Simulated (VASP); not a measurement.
Input of a VASP 6.6.1 run:

File INCAR:

```
SYSTEM = Pb
PREC = Accurate
ENCUT = 500
EDIFF = 1E-6
ISMEAR = 0
SIGMA = 0.1
LREAL = .False.
LASPH = .True.
NELM = 120
ALGO = Normal
ISIF = 2
LWAVE = .False.
LCHARG = .False.
GGA = PE
IVDW = 12
NBANDS = 13
GGA_COMPAT = .False.
```

Contents of KPOINTS:

```
regular mesh
0
Gamma
  14 14 14
  0 0 0
```

POSCAR

```
Pb
1.0
    0.0000000000      2.4795026435      2.4795026435
    2.4795026435      0.0000000000      2.4795026435
    2.4795026435      2.4795026435      0.0000000000
Pb
1
Direct
    0.0000000000      0.0000000000      0.0000000000
```

Potentials or basis: VASP PAW PBE potentials, release 64 (Pb_d).

The run is started by

```bash
$ cat potpaw_PBE.64/Pb_d/POTCAR > POTCAR
$ mpirun -np 1 vasp_std > vasp.out
```

Estimate the band gap on the k mesh.

zero (bands 7 and 8 overlap by 8.92 eV).

Predict the dispersion energy per atom.

-0.407 eV.

Caveat: spin-orbit coupling is left out, which moves the levels of the heavy elements.

The PBE+D3(BJ) single point behind this took 20 s of wall time on one MPI rank of Intel Xeon 8481C. The host was shared, so the time is rough.
